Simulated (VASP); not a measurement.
Write the native input for VASP 6.6.1 that does the following.

```
Task                   : single point
Functional             : PBEsol
Dispersion             : D3(BJ)
Potentials or basis    : VASP PAW PBE potentials, release 64 (Na_pv, H, F)
Cutoff                 : 520 eV
k mesh                 : 9 × 9 × 9
Occupations            : gaussian, width 0.05 eV
Spin                   : no spin polarisation
Dipole correction      : no
Further INCAR settings : ALGO = Normal; EDIFF = 1e-06; NBANDS = 19
```

The structure of NaHF2 lies in POSCAR:

```
NaHF2
1.0
    1.5939000000      0.9202385941      5.5561000000
   -1.5939000000      0.9202385941      5.5561000000
    0.0000000000     -1.8404771881      5.5561000000
Na H F
1 1 2
Direct
    0.0000000000      0.0000000000      0.0000000000
    0.5000000000      0.5000000000      0.5000000000
    0.4168825606      0.4168825606      0.4168825606
    0.5831174394      0.5831174394      0.5831174394
```

These files were run (other wordings do the same):

INCAR

```
PREC = Accurate
ENCUT = 520
EDIFF = 1E-6
ISMEAR = 0
SIGMA = 0.05
LREAL = F
LASPH = T
NELM = 100
ALGO = Normal
ISIF = 2
LWAVE = F
LCHARG = T
GGA = PS
IVDW = 12
LELF = T
LVHAR = T
NBANDS = 19
```

KPOINTS

```
regular mesh
0
Gamma
  9 9 9
```

Potentials or basis: VASP PAW PBE potentials, release 64 (Na_pv, H, F).

The run is started by

```console
$ cat potpaw_PBE.64/Na_pv/POTCAR potpaw_PBE.64/H/POTCAR potpaw_PBE.64/F/POTCAR > POTCAR
$ mpirun -np 1 vasp_std > vasp.out
```

It gave:

The pressure is -10.0 GPa, the largest force is 2.575 eV/Å and the band gap on the k mesh is 5.49 eV (least direct gap 5.59 eV). The dispersion energy per atom is -0.068 eV.

Caveat: the stress differs along the axes, from -34 to 2 GPa; the PAW data sets were made with another functional, which shifts forces and pressure a little.

Run time: 6.3 min on 1 thread of Oxide Virtual Turin-like Processor, with other jobs on the host, peak memory 0.32 GiB.
